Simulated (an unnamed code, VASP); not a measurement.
# BP in VASP and in the unnamed code

```
CELL_PARAMETERS angstrom
0.00000 2.28403 2.28403
2.28403 0.00000 2.28403
2.28403 2.28403 0.00000
ATOMIC_POSITIONS crystal
B 0.00000 0.00000 0.00000
P 0.25000 0.25000 0.25000
```

Change from the starting cell: volume scaled by 1.02, ions relaxed.

Alike in both runs: functional PBE; k mesh 16 × 16 × 16; occupations fermi-dirac, width 0.02 eV; no spin polarisation.

The unnamed code relaxed the structure, and its values are those at the end. VASP's run is a single point on that final structure, the one shown.

|  | VASP | unnamed code |
| --- | --- | --- |
| version | VASP 6.6.1 | unnamed code |
| potentials or method | VASP PAW PBE potentials, release 64 (B, P) | plane-wave PAW, scalar-relativistic |
| plane-wave cutoff (eV) | 500 | 420 |
| valence electrons in the cell | 8 | 8 |

The unnamed code gave:

| Property | Result |
| --- | --- |
| gap on the k mesh at the Fermi level (eV) | 1.28 |
| pressure (GPa) | -2.0 |

**Question.** Estimate VASP's values.

**Answer.** gap on the k mesh at the Fermi level (eV): 1.28; pressure (GPa): -2.3.

The unnamed code's warnings: stress scf threshold loose.

Run times:

- unnamed code: 14 s of wall time on 1 thread of an Intel Xeon at 2.5 GHz (Skylake/Cascade Lake), started by `dft run input.yaml --threads 1 --pin off --max-ram 3072MiB --backend cpu --events-out ev --progress --plain --runs-dir out`.

Each run was timed once on a shared host, so it is rough. The unnamed code's time covers its whole relaxation. The unnamed code was a development build. These times show the scale of the cost.
